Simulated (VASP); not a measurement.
# MnAl2B3 (P-3m1) in VASP: further runs, part 2 of 2

VASP 6.6.1. The steps go on from the part before.

## (3) Single point, PBE, collinear spin, ferromagnetic start

Contents of INCAR:

```
SYSTEM = MnAl2B3
ALGO     = Normal         ! electronic algorithm
EDIFF    = 1E-6           ! SCF threshold, eV
ENCUT    = 500            ! plane-wave cutoff, eV
GGA      = PE             ! functional
GGA_COMPAT= .FALSE.      
ISIF     = 2              ! what is computed and relaxed
ISMEAR   = 0              ! smearing method
ISPIN    = 2              ! spin polarisation
LASPH    = .TRUE.         ! aspherical terms in the spheres
LCHARG   = .FALSE.        ! write CHGCAR
LMAXMIX  = 4              ! l up to which the mixer works
LORBIT   = 11             ! projections on sites
LREAL    = .FALSE.        ! projectors in reciprocal space
LWAVE    = .FALSE.        ! write WAVECAR
MAGMOM   = 4 0 0 0 0 0    ! initial moments
NBANDS   = 27             ! bands
NELM     = 200            ! most SCF steps
PREC     = Accurate       ! precision mode
SIGMA    = 0.2            ! smearing width, eV
```

Contents of KPOINTS:

```
k-points
0
G
  5 5 3
  0 0 0
```

Contents of POSCAR:

```
MnAl2B3
1.0
    3.9014320432     -0.0000000031      0.0000000000
   -1.9507160189      3.3787392621      0.0000000000
    0.0000000000      0.0000000000      5.6892064402
Mn Al B
1 2 3
Direct
    0.0000000000      0.0000000000      0.5000000000
    0.3333333333      0.6666666667      0.8541810027
    0.6666666667      0.3333333333      0.1458189973
    0.5000000000      0.0000000000      0.5000000000
    0.0000000000      0.5000000000      0.5000000000
    0.5000000000      0.5000000000      0.5000000000
```

Potentials or basis: VASP PAW PBE potentials, release 64 (Mn_pv, Al, B).

Command:

```
cat potpaw_PBE.64/Mn_pv/POTCAR potpaw_PBE.64/Al/POTCAR potpaw_PBE.64/B/POTCAR > POTCAR
mpirun -np 1 vasp_std > vasp.out
```

OUTCAR:

```text
SYSTEM = MnAl2B3
   EDIFF = 1E-6
   ENCUT = 500
   GGA = PE
   ISIF = 2
   ISMEAR = 0
   ISPIN = 2
   LASPH = .TRUE.
   LORBIT = 11
   LREAL = .FALSE.
   NELM = 200
   PREC = Accurate

 ion  position               nearest neighbor table
   1  0.000  0.000  0.500-   5 1.95   5 1.95   4 1.95   4 1.95   6 1.95   6 1.95   2 3.02   3 3.02
                             3 3.02   2 3.02   3 3.02   2 3.02
   2  0.333  0.667  0.854-   4 2.31   5 2.31   6 2.31   3 2.80   3 2.80   3 2.80   1 3.02   1 3.02
                             1 3.02
   3  0.667  0.333  0.146-   4 2.31   5 2.31   6 2.31   2 2.80   2 2.80   2 2.80   1 3.02   1 3.02
                             1 3.02
   4  0.500  0.000  0.500-   6 1.95   6 1.95   1 1.95   1 1.95   5 1.95   5 1.95   3 2.31   2 2.31

   5  0.000  0.500  0.500-   1 1.95   1 1.95   6 1.95   6 1.95   4 1.95   4 1.95   3 2.31   2 2.31

   6  0.500  0.500  0.500-   4 1.95   4 1.95   5 1.95   5 1.95   1 1.95   1 1.95   3 2.31   2 2.31

  LATTYP: Found a hexagonal cell.
 ALAT       =     3.9014320432
 C/A-ratio  =     1.4582354318

  Lattice vectors:

 A1 = (   3.9014320432,  -0.0000000031,   0.0000000000)
 A2 = (  -1.9507160189,   3.3787392621,   0.0000000000)
 A3 = (   0.0000000000,   0.0000000000,   5.6892064402)

Analysis of symmetry for initial positions (statically):
=====================================================================
 Subroutine PRICEL returns:
 Original cell was already a primitive cell.

 Routine SETGRP: Setting up the symmetry group for a
 hexagonal supercell.

 Subroutine GETGRP returns: Found 12 space group operations
 (whereof 12 operations were pure point group operations)
 out of a pool of 24 trial point group operations.

The static configuration has the point symmetry D_3d.

Analysis of symmetry for dynamics (positions and initial velocities):
=====================================================================
 Subroutine PRICEL returns:
 Original cell was already a primitive cell.

 Routine SETGRP: Setting up the symmetry group for a
 hexagonal supercell.

 Subroutine GETGRP returns: Found 12 space group operations
 (whereof 12 operations were pure point group operations)
 out of a pool of 24 trial point group operations.

The dynamic configuration has the point symmetry D_3d.

Analysis of structural, dynamic, and magnetic symmetry:
=====================================================================
 Subroutine PRICEL returns:
 Original cell was already a primitive cell.

 Routine SETGRP: Setting up the symmetry group for a
 hexagonal supercell.

 Subroutine GETGRP returns: Found 12 space group operations
 (whereof 12 operations were pure point group operations)
 out of a pool of 24 trial point group operations.

The overall configuration has the point symmetry D_3d.

 Subroutine INISYM returns: Found 12 space group operations
 (whereof 12 operations are pure point group operations),
 and found     1 'primitive' translations

----------------------------------------------------------------------------------------

                                     Primitive cell

  volume of cell :      74.9947

  direct lattice vectors                    reciprocal lattice vectors
     3.901432043 -0.000000003  0.000000000     0.256316140  0.147984192  0.000000000
    -1.950716019  3.378739262  0.000000000     0.000000000  0.295968384  0.000000000
     0.000000000  0.000000000  5.689206440     0.000000000  0.000000000  0.175771439

  length of vectors
     3.901432043  3.901432043  5.689206440     0.295968384  0.295968384  0.175771439

[... 86 lines left out ...]
   NELECT =      28.0000    total number of electrons
   NUPDOWN=      -1.0000    fix difference up-down
   EMIN   =  10.00;   EMAX   =-10.00  energy-range for DOS
   EFERMI =   0.00;   METHOD = LEGACY
   ISMEAR =     0;   SIGMA  =   0.20  broadening in eV -4-tet -1-fermi 0-gaus
   EFERMI_NEDOS =   21; number of points for ismear=-14 and -15
   IALGO  =     38    algorithm
   IMIX   =      4    mixing-type and parameters
     AMIX     =   0.40;   BMIX     =  1.00
     AMIX_MAG =   1.60;   BMIX_MAG =  1.00
  volume/ion in A,a.u.               =      12.50        84.35
  Fermi-wavevector in a.u.,A,eV,Ry     =   1.178829  2.227663 18.907161  1.389637
  Thomas-Fermi vector in A             =   2.315151
   LORBIT       =     11    0 simple, 1 ext, 2 COOP (PROOUT), +10 PAW based schemes
   GGA     = PE    functional components
   LHFCALC =     F    Hartree Fock is set to
   AEXX    =    0.0000 exact exchange contribution
   IVDW    =     0    specifies the selected vdW correction
   LEPSILON=     F    determine dielectric tensor
   LRPA    =     F    only Hartree local field effects (RPA)
 spin polarized calculation
 Gauss-broadening in eV      SIGMA  =   0.20
  energy-cutoff  :      500.00
  volume of cell :       74.99
 maximum number of plane-waves:      1916
   NGX = 15   NGY = 15   NGZ = 21

 number of electron      28.0000004 magnetization       0.0011425

 Free energy of the ion-electron system (eV)
  ---------------------------------------------------
  ext. energy  EPLUGINS =         0.00000000
  ---------------------------------------------------
  free energy    TOTEN  =       -35.25800036 eV

  energy without entropy =      -35.21235760  energy(sigma->0) =      -35.23517898

 E-fermi :   6.3193     XC(G=0): -10.5745

 val. band max:        6.3099987183   @ k =   0.2000   0.2000   0.0000
 cond. band min:       6.3723666757   @ k =   0.0000   0.4000   0.3333
 fundamental gap:      0.0623679574
 Fermi energy:         6.3192855837

 spin component 1

 k-point     1 :       0.0000    0.0000    0.0000
  band No.  band energies     occupation
      1     -41.7892      1.00000
      2     -41.7892      1.00000
      3     -41.3977      1.00000
      4      -6.9099      1.00000
      5      -1.3125      1.00000
      6      -0.1909      1.00000
[... 337 lines left out ...]
     25      15.0714      0.00000
     26      16.0441      0.00000
 Fermi energy:         6.3192855837

 spin component 2

 k-point     1 :       0.0000    0.0000    0.0000
  band No.  band energies     occupation
      1     -41.7879      1.00000
      2     -41.7879      1.00000
      3     -41.3966      1.00000
      4      -6.9097      1.00000
      5      -1.3124      1.00000
      6      -0.1910      1.00000
[... 337 lines left out ...]
     25      15.0717      0.00000
     26      16.0440      0.00000
 [bands above 26 left out]

------------------------ aborting loop because EDIFF is reached ----------------------------------------

  FORCE on cell =-STRESS in cart. coord.  units (eV):
  Direction    XX          YY          ZZ          XY          YZ          ZX
  --------------------------------------------------------------------------------------
  -------------------------------------------------------------------------------------
  Total        0.1913989      0.1913989      0.2239425      0.0000000      0.0000000     -0.0000000
  in kB        4.0890230      4.0890230      4.7842801      0.0000000      0.0000000     -0.0000000
  external PRESSURE =       4.3207753 kB  Pullay stress =       0.0000000 kB

 VOLUME and BASIS-vectors are now :
 -----------------------------------------------------------------------------
  energy-cutoff  :      500.00
  volume of cell :       74.99
      direct lattice vectors                 reciprocal lattice vectors
     3.901432043 -0.000000003  0.000000000     0.256316140  0.147984192  0.000000000
    -1.950716019  3.378739262  0.000000000     0.000000000  0.295968384  0.000000000
     0.000000000  0.000000000  5.689206440     0.000000000  0.000000000  0.175771439

 POSITION                                       TOTAL-FORCE (eV/Angst)
 -----------------------------------------------------------------------------------
      0.00000      0.00000      2.84460        -0.000000     -0.000000      0.000000
      0.00000      2.25249      4.85961         0.000000      0.000000      0.060250
      1.95072      1.12625      0.82959         0.000000     -0.000000     -0.060250
      1.95072     -0.00000      2.84460        -0.000000     -0.000000      0.000000
     -0.97536      1.68937      2.84460        -0.000000     -0.000000      0.000000
      0.97536      1.68937      2.84460        -0.000000     -0.000000      0.000000
 -----------------------------------------------------------------------------------
    total drift:                               -0.000000     -0.000000      0.000000

  FREE ENERGIE OF THE ION-ELECTRON SYSTEM (eV)
  ---------------------------------------------------
  free  energy   TOTEN  =       -35.2580003612 eV

  energy  without entropy=      -35.2123575978  energy(sigma->0) =      -35.23517898

 total charge

# of ion       s       p       d       tot
------------------------------------------
    1        0.410   6.566   5.439  12.414
    2        0.441   0.309   0.000   0.750
    3        0.441   0.309   0.000   0.750
    4        0.705   1.185   0.000   1.889
    5        0.705   1.185   0.000   1.889
    6        0.705   1.185   0.000   1.889
--------------------------------------------------
tot          3.407  10.737   5.439  19.582

 magnetization (x)

# of ion       s       p       d       tot
------------------------------------------
    1        0.000   0.000   0.001   0.001
    2       -0.000  -0.000   0.000  -0.000
    3       -0.000  -0.000   0.000  -0.000
    4       -0.000   0.000   0.000  -0.000
    5       -0.000   0.000   0.000  -0.000
    6       -0.000   0.000   0.000  -0.000
--------------------------------------------------
tot         -0.000  -0.000   0.001   0.001
```

Wall time 69 s (1 thread of Intel Xeon 8481C, shared host); peak memory 0.21 GiB.

What came out:

| Property | Result |
| --- | --- |
| Free energy | -35.2580 eV |
| Pressure | 0.4 GPa |
| Largest force | 0.060 eV/Å |
| Band gap on the k mesh | zero (filled and empty bands overlap) |
| Net moment | 0.00 μB per cell |
| Valence electrons inside the program's atomic spheres | Mn 12.41; Al 0.75; B 1.89 |

Forces on the atoms (eV/Å):
```
Mn   0.000  0.000  0.000
Al   0.000  0.000  0.060
Al   0.000  0.000 -0.060
B    0.000  0.000  0.000
B    0.000  0.000  0.000
B    0.000  0.000  0.000
```

Caveat: the k points lie up to 0.37 Å⁻¹ apart; the moments typed at the start vanished in this run.

The gap in the log of VASP goes by the Fermi energy; the results here count the filled bands.